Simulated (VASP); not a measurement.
# Rh (P-3m1) in VASP: a series of runs

Rh is run at these levels: PBE; tasks: relaxation of cell and atoms.

All numbers are computed with VASP 6.6.1; they aren't measurements. Logs are shortened: lines on timing, memory, paths and dates and some standing lists are left out, and cuts for length are marked.

### Step 1. The cell of the first run

Symmetry: P-3m1, No. 164, trigonal system. The conventional cell has a = 2.725 Å, b = 2.725 Å, c = 15.346 Å, α = 90.00°, β = 90.00°, γ = 120.00°. Rh (site symmetry 3m) has 12 Rh at 2.70 to 2.72 Å within 3.6 Å. Within 3.6 Å of Rh (site symmetry -3m) lie 12 Rh at 2.70 to 2.72 Å. Within 3.6 Å of Rh (site symmetry 3m) lie 12 Rh at 2.70 to 2.72 Å. Within 3.6 Å of Rh (site symmetry 3m) lie 12 Rh at 2.70 to 2.72 Å.

### Step 2. Relaxation of cell and atoms, PBE

INCAR

```
SYSTEM = Rh
PREC = Accurate
ENCUT = 600
EDIFF = 1E-6
ISMEAR = 0
SIGMA = 0.1
LREAL = .False.
LASPH = .True.
NELM = 80
ALGO = Fast
ISIF = 3
LWAVE = .False.
LCHARG = .False.
GGA = PE
IBRION = 2
NSW = 65
EDIFFG = -0.01
KPAR = 4
```

KPOINTS

```
Automatic mesh
0
Gamma
  18 18 3
  0 0 0
```

POSCAR

```
Rh
1.0
    2.7247109481      0.0000000000      0.0000000000
   -1.3623554741      2.3596688991      0.0000000000
    0.0000000000      0.0000000000     15.3464037015
Rh
7
Direct
    0.0000000000      0.0000000000      0.0000000000
    0.3333333333      0.6666666667      0.1428571429
    0.6666666667      0.3333333333      0.2857142857
    0.0000000000      0.0000000000      0.4285714286
    0.6666666667      0.3333333333      0.5714285714
    0.0000000000      0.0000000000      0.7142857143
    0.6666666667      0.3333333333      0.8571428571
```

Potentials or basis: VASP PAW PBE potentials, release 64 (Rh_pv).

Launch:

```bash
> cat potpaw_PBE.64/Rh_pv/POTCAR > POTCAR
> mpirun -np 4 vasp_std > vasp.out
```

OUTCAR:

```text
SYSTEM = Rh
   PREC = Accurate
   ENCUT = 600
   EDIFF = 1E-6
   ISMEAR = 0
   LREAL = .False.
   LASPH = .True.
   NELM = 80
   ISIF = 3
   GGA = PE
   IBRION = 2
   NSW = 65
   EDIFFG = -0.01

 ion  position               nearest neighbor table
   1  0.000  0.000  0.000-   2 2.70   7 2.70   7 2.70   2 2.70   7 2.70   2 2.70
   2  0.333  0.667  0.143-   3 2.70   3 2.70   3 2.70   1 2.70   1 2.70   1 2.70
   3  0.667  0.333  0.286-   2 2.70   2 2.70   2 2.70   4 2.70   4 2.70   4 2.70
   4  0.000  0.000  0.429-   5 2.70   5 2.70   5 2.70   3 2.70   3 2.70   3 2.70
   5  0.667  0.333  0.571-   4 2.70   4 2.70   4 2.70   6 2.70   6 2.70   6 2.70
   6  0.000  0.000  0.714-   7 2.70   7 2.70   7 2.70   5 2.70   5 2.70   5 2.70
   7  0.667  0.333  0.857-   6 2.70   6 2.70   6 2.70   1 2.70   1 2.70   1 2.70

  LATTYP: Found a hexagonal cell.
 ALAT       =     2.7247109481
 C/A-ratio  =     5.6323052220

  Lattice vectors:

 A1 = (   2.7247109481,   0.0000000000,   0.0000000000)
 A2 = (  -1.3623554741,   2.3596688991,   0.0000000000)
 A3 = (   0.0000000000,   0.0000000000,  15.3464037015)

Analysis of symmetry for initial positions (statically):
=====================================================================
 Subroutine PRICEL returns:
 Original cell was already a primitive cell.

 Routine SETGRP: Setting up the symmetry group for a
 hexagonal supercell.

 Subroutine GETGRP returns: Found 12 space group operations
 (whereof  6 operations were pure point group operations)
 out of a pool of 24 trial point group operations.

The static configuration has the point symmetry C_3v.
 The point group associated with its full space group is D_3d.

Analysis of symmetry for dynamics (positions and initial velocities):
=====================================================================
 Subroutine PRICEL returns:
 Original cell was already a primitive cell.

 Routine SETGRP: Setting up the symmetry group for a
 hexagonal supercell.

 Subroutine GETGRP returns: Found 12 space group operations
 (whereof  6 operations were pure point group operations)
 out of a pool of 24 trial point group operations.

The dynamic configuration has the point symmetry C_3v.
 The point group associated with its full space group is D_3d.

 Subroutine INISYM returns: Found 12 space group operations
 (whereof  6 operations are pure point group operations),
 and found     1 'primitive' translations

----------------------------------------------------------------------------------------

                                     Primitive cell

  volume of cell :      98.6684

  direct lattice vectors                    reciprocal lattice vectors
     2.724710948  0.000000000  0.000000000     0.367011407  0.211894135  0.000000000
    -1.362355474  2.359668899  0.000000000     0.000000000  0.423788270  0.000000000
     0.000000000  0.000000000 15.346403701     0.000000000  0.000000000  0.065161846

  length of vectors
     2.724710948  2.724710948 15.346403701     0.423788270  0.423788270  0.065161846

  position of ions in fractional coordinates (direct lattice)
     0.000000000  0.000000000  0.000000000
     0.333333333  0.666666667  0.142857143
     0.666666667  0.333333333  0.285714286
     0.000000000  0.000000000  0.428571429
     0.666666667  0.333333333  0.571428571
     0.000000000  0.000000000  0.714285714
     0.666666667  0.333333333  0.857142857

  ion indices of the primitive-cell ions
   primitive index   ion index
                 1           1
                 2           2
                 3           3
                 4           4
                 5           5
                 6           6
                 7           7

----------------------------------------------------------------------------------------

 KPOINTS: Automatic mesh

Automatic generation of k-mesh.
 Grid dimensions read from file:
 generate k-points for:   18   18    3

 Generating k-lattice:

  Cartesian coordinates                     Fractional coordinates (reciprocal lattice)
     0.020389523  0.011771896  0.000000000     0.055555556 -0.000000000  0.000000000
     0.000000000  0.023543793  0.000000000     0.000000000  0.055555556  0.000000000
     0.000000000  0.000000000  0.021720615     0.000000000  0.000000000  0.333333333

  Length of vectors
     0.023543793  0.023543793  0.021720615

  Shift w.r.t. Gamma in fractional coordinates (k-lattice)
     0.000000000  0.000000000  0.000000000

 Subroutine IBZKPT returns following result:
 ===========================================

 Found    101 irreducible k-points:

 Following reciprocal coordinates:
            Coordinates               Weight
  0.000000  0.000000  0.000000      1.000000
  0.055556  0.000000  0.000000      6.000000
  0.111111  0.000000  0.000000      6.000000
  0.166667  0.000000  0.000000      6.000000
  0.222222  0.000000  0.000000      6.000000
  0.277778  0.000000  0.000000      6.000000
[... 16 lines left out ...]
  0.333333  0.111111  0.000000     12.000000
  0.388889  0.111111  0.000000     12.000000
 [... further k-points ...]
   k-points           NKPTS =    101   k-points in BZ     NKDIM =    101   number of bands    NBANDS=     63
   number of dos      NEDOS =    301   number of ions     NIONS =      7
   total plane-waves  NPLWV =  72576
   dimension x,y,z NGX =    24 NGY =   24 NGZ =  126
   dimension x,y,z NGXF=    48 NGYF=   48 NGZF=  252
   ions per type =               7
   NGX,Y,Z   is equivalent  to a cutoff of  14.64, 14.64, 13.65 a.u.
   NGXF,Y,Z  is equivalent  to a cutoff of  29.29, 29.29, 27.30 a.u.
 SYSTEM =  Rh
   PREC   = accura    normal or accurate (medium, high low for compatibility)
   ISTART =      0    job   : 0-new  1-cont  2-samecut
   ICHARG =      2    charge: 1-file 2-atom 10-const
   ISPIN  =      1    spin polarized calculation?
   LNONCOLLINEAR =      F non collinear calculations
   LSORBIT =      F    spin-orbit coupling
   LASPH  =      T    aspherical Exc in radial PAW
   ENCUT  =  600.0 eV  44.10 Ry    6.64 a.u.   5.44  5.44 30.65*2*pi/ulx,y,z
   NELM   =     80;   NELMIN=  2; NELMDL= -5     # of ELM steps
   EDIFF  = 0.1E-05   stopping-criterion for ELM
   LREAL  =      F    real-space projection
   EDIFFG = -.1E-01   stopping-criterion for IOM
   NSW    =     65    number of steps for IOM
   IBRION =      2    ionic relax: 0-MD 1-quasi-New 2-CG
   NFREE  =      1    steps in history (QN), initial steepest desc. (CG)
   ISIF   =      3    stress and relaxation
   ISYM   =      2    0-nonsym 1-usesym 2-fastsym
   POTIM  = 0.5000    time-step for ionic-motion
   TEBEG  =    0.0;   TEEND  =   0.0 temperature during run
   PSTRESS=    0.0 pullay stress
   NELECT =     105.0000    total number of electrons
   NUPDOWN=      -1.0000    fix difference up-down
   EMIN   =  10.00;   EMAX   =-10.00  energy-range for DOS
   EFERMI =   0.00;   METHOD = LEGACY
   ISMEAR =     0;   SIGMA  =   0.10  broadening in eV -4-tet -1-fermi 0-gaus
   EFERMI_NEDOS =   21; number of points for ismear=-14 and -15
   IALGO  =     68    algorithm
   IMIX   =      4    mixing-type and parameters
     AMIX     =   0.40;   BMIX     =  1.00
     AMIX_MAG =   1.60;   BMIX_MAG =  1.00
  volume/ion in A,a.u.               =      14.10        95.12
  Fermi-wavevector in a.u.,A,eV,Ry     =   1.671393  3.158475 38.008613  2.793554
  Thomas-Fermi vector in A             =   2.756723
   LORBIT       =      0    0 simple, 1 ext, 2 COOP (PROOUT), +10 PAW based schemes
   GGA     = PE    functional components
   LHFCALC =     F    Hartree Fock is set to
   AEXX    =    0.0000 exact exchange contribution
   IVDW    =     0    specifies the selected vdW correction
   LEPSILON=     F    determine dielectric tensor
   LRPA    =     F    only Hartree local field effects (RPA)
 conjugate gradient relaxation of ions
 non-spin polarized calculation
 RMM-DIIS sequential band-by-band and
 Gauss-broadening in eV      SIGMA  =   0.10
  energy-cutoff  :      600.00
  volume of cell :       98.67
 maximum number of plane-waves:      3361
 NGX is ok and might be reduce to    24

--------------------------------------- Ionic step        1  -------------------------------------------

 number of electron     105.0000011 magnetization

 Free energy of the ion-electron system (eV)
  ---------------------------------------------------
  ext. energy  EPLUGINS =         0.00000000
  ---------------------------------------------------
  free energy    TOTEN  =       -50.66709835 eV

  energy without entropy =      -50.61031832  energy(sigma->0) =      -50.63870833

------------------------ aborting loop because EDIFF is reached ----------------------------------------

  FORCE on cell =-STRESS in cart. coord.  units (eV):
  Direction    XX          YY          ZZ          XY          YZ          ZX
  --------------------------------------------------------------------------------------
  -------------------------------------------------------------------------------------
  Total       -0.8550384     -0.8550384      0.9816431      0.0000000      0.0000000     -0.0000000
  in kB      -13.8841118    -13.8841118     15.9399176      0.0000000      0.0000000     -0.0000000
  external PRESSURE =      -3.9427686 kB  Pullay stress =       0.0000000 kB
[... 231 lines left out ...]
  energy  without entropy=      -50.6170098015  energy(sigma->0) =      -50.64533836

--------------------------------------- Ionic step        7  -------------------------------------------

 number of electron     104.9999996 magnetization

 Free energy of the ion-electron system (eV)
  ---------------------------------------------------
  ext. energy  EPLUGINS =         0.00000000
  ---------------------------------------------------
  free energy    TOTEN  =       -50.67367792 eV

  energy without entropy =      -50.61702429  energy(sigma->0) =      -50.64535111

 E-fermi :  11.5290     XC(G=0): -13.8820

 val. band max:       11.5225889268   @ k =   0.2778   0.0000   0.3333
 cond. band min:      11.5289914404   @ k =   0.1667   0.0000   0.3333
 fundamental gap:      0.0064025136
 Fermi energy:        11.5289861801

 k-point     1 :       0.0000    0.0000    0.0000
  band No.  band energies     occupation
      1     -35.5191      2.00000
      2     -35.4880      2.00000
      3     -35.2811      2.00000
      4     -35.2688      2.00000
      5     -34.9862      2.00000
      6     -34.9840      2.00000
[... 1573 lines left out ...]
     62      17.4542      0.00000
     63      17.7081      0.00000

 [... further k-points ...]
[... 5 lines left out ...]
  --------------------------------------------------------------------------------------
  -------------------------------------------------------------------------------------
  Total        0.0045121      0.0045121      0.0001558     -0.0000000      0.0000000     -0.0000000
  in kB        0.0733961      0.0733961      0.0025350     -0.0000000      0.0000000     -0.0000000
  external PRESSURE =       0.0497757 kB  Pullay stress =       0.0000000 kB
[... 22 lines left out ...]
  FREE ENERGIE OF THE ION-ELECTRON SYSTEM (eV)
  ---------------------------------------------------
  free  energy   TOTEN  =       -50.6736779223 eV

  energy  without entropy=      -50.6170242931  energy(sigma->0) =      -50.64535111

 reached required accuracy - stopping structural energy minimisation
```

It took 35 min on 4 MPI ranks of Oxide Virtual Turin-like, shared host; peak memory 0.61 GiB.

Results:

```
Free energy                           : -50.6737 eV
Relaxed volume                        : 14.07 Å³/atom
Relaxed cell                          : a = 2.714 Å, b = 2.714 Å, c = 15.439 Å, α = 90.00°, β = 90.00°, γ = 120.00°
Space group after relaxing (to 0.1 Å) : P-3m1 (No. 164)
Energy gained by relaxing             : 0.9 meV/atom
Ionic steps                           : 7
Pressure after relaxing               : 0.0 GPa
Largest force after relaxing          : 0.004 eV/Å
Band gap on the k mesh                : zero (an odd number of electrons rules out a gap without spin polarisation)
```

Forces on the atoms (eV/Å):
```
Rh   0.000  0.000  0.003
Rh   0.000  0.000  0.000
Rh   0.000  0.000 -0.003
Rh   0.000  0.000 -0.004
Rh   0.000  0.000  0.000
Rh   0.000  0.000  0.000
Rh   0.000  0.000  0.004
```

The path:
| step | energy change (eV) | largest force (eV/Å) | pressure (GPa) | volume (Å³) |
| --- | --- | --- | --- | --- |
| 1 | 0.0000 | 0.0622 | -0.39 | 98.67 |
| 2 | -0.0053 | 0.0146 | 0.79 | 98.17 |
| 3 | -0.0062 | 0.0166 | 0.50 | 98.31 |
| 4 | -0.0054 | 0.0099 | -0.89 | 98.84 |
| 5 | -0.0066 | 0.0122 | -0.02 | 98.50 |
| 6 | -0.0066 | 0.0104 | 0.01 | 98.49 |
| 7 | -0.0066 | 0.0039 | 0.00 | 98.49 |

Final structure:
```
Rh
1.0
     2.71412    0.00000    0.00000
    -1.35706    2.35050    0.00000
     0.00000    0.00000   15.43915
Rh
7
Direct
  0.00000 0.00000 0.99994
  0.33333 0.66667 0.14286
  0.66667 0.33333 0.28578
  0.00000 0.00000 0.42849
  0.66667 0.33333 0.57161
  0.00000 0.00000 0.71410
  0.66667 0.33333 0.85723
```

### Step 3. Relaxation of cell and atoms, PBE

INCAR

```
ALGO     = Fast           # electronic algorithm
EDIFF    = 1E-6           # SCF threshold, eV
EDIFFG   = -0.01          # ionic threshold
ENCUT    = 600            # plane-wave cutoff, eV
GGA      = PE             # functional
IBRION   = 2              # ionic algorithm
ISIF     = 3              # what is computed and relaxed
ISMEAR   = 0              # smearing method
KPAR     = 4            
LASPH    = T              # aspherical terms in the spheres
LCHARG   = F              # write CHGCAR
LREAL    = F              # projectors in reciprocal space
LWAVE    = F              # write WAVECAR
NELM     = 100            # most SCF steps
NSW      = 65             # ionic steps
PREC     = Accurate       # precision mode
SIGMA    = 0.1            # smearing width, eV
```

KPOINTS

```
k-points
0
Gamma
  18 18 3
```

POSCAR

```
Rh
1.0
    2.7247109481      0.0000000000      0.0000000000
   -1.3623554741      2.3596688991      0.0000000000
    0.0000000000      0.0000000000     15.3464037015
Rh
7
Direct
    0.0000000000      0.0000000000      0.0000000000
    0.3333333333      0.6666666667      0.1428571429
    0.0000000000      0.0000000000      0.2857142857
    0.6666666667      0.3333333333      0.4285714286
    0.0000000000      0.0000000000      0.5714285714
    0.3333333333      0.6666666667      0.7142857143
    0.6666666667      0.3333333333      0.8571428571
```

Potentials or basis: VASP PAW PBE potentials, release 64 (Rh_pv).

Launch:

```bash
> cat potpaw_PBE.64/Rh_pv/POTCAR > POTCAR
> mpirun -np 4 vasp_std > vasp.out
```

Run time: 26 min. Hardware: 4 MPI ranks of Oxide Virtual Turin-like, shared host; peak memory 0.62 GiB.

It converged, with:

```
Free energy                           : -50.7601 eV
Relaxed volume                        : 14.05 Å³/atom
Relaxed cell                          : a = 2.709 Å, b = 2.709 Å, c = 15.475 Å, α = 90.00°, β = 90.00°, γ = 120.00°
Space group after relaxing (to 0.1 Å) : P-3m1 (No. 164)
Energy gained by relaxing             : 2.0 meV/atom
Ionic steps                           : 8
Pressure after relaxing               : 0.0 GPa
Largest force after relaxing          : 0.008 eV/Å
Band gap on the k mesh                : zero (an odd number of electrons rules out a gap without spin polarisation)
```

Forces in eV/Å, atoms in the order of the input:
```
Rh   0.000  0.000 -0.004
Rh   0.000  0.000 -0.006
Rh   0.000  0.000  0.000
Rh   0.000  0.000  0.006
Rh   0.000  0.000  0.004
Rh   0.000  0.000  0.008
Rh   0.000  0.000 -0.008
```

Step by step:
```tsv
step	energy change (eV)	largest force (eV/Å)	pressure (GPa)	volume (Å³)
1	0.0000	0.0646	-0.66	98.67
2	-0.0093	0.0263	1.47	97.83
3	-0.0134	0.0414	0.66	98.13
4	-0.0122	0.0105	-1.14	98.83
5	-0.0141	0.0304	-0.01	98.39
6	-0.0141	0.0292	-0.05	98.39
7	-0.0141	0.0112	-0.01	98.38
8	-0.0141	0.0079	0.00	98.37
```

Final structure:
```yaml
crystal:
  lattice:
    - [2.70936, 0.00000, 0.00000]
    - [-1.35468, 2.34637, 0.00000]
    - [0.00000, 0.00000, 15.47460]
  atoms:
    - { symbol: Rh, position: [0.00000, 0.00000, 0.99970] }
    - { symbol: Rh, position: [0.33333, 0.66667, 0.14306] }
    - { symbol: Rh, position: [0.00000, 0.00000, 0.28571] }
    - { symbol: Rh, position: [0.66667, 0.33333, 0.42837] }
    - { symbol: Rh, position: [0.00000, 0.00000, 0.57173] }
    - { symbol: Rh, position: [0.33333, 0.66667, 0.71420] }
    - { symbol: Rh, position: [0.66667, 0.33333, 0.85723] }
```

Levels at points of the mesh, in eV from the Fermi level:
```
           k point  band 48  band 49  band 50  band 51  band 52  band 53  band 54  band 55  band 56  band 57
(0.00, 0.00, 0.00)    -1.28    -1.28    -1.09    -1.09    -0.99    -0.99    -0.59    -0.59    -0.33    -0.33
(0.50, 0.00, 0.00)     0.51     0.54     0.54     0.61     0.64     0.75     0.78     0.85     0.88     1.97
```
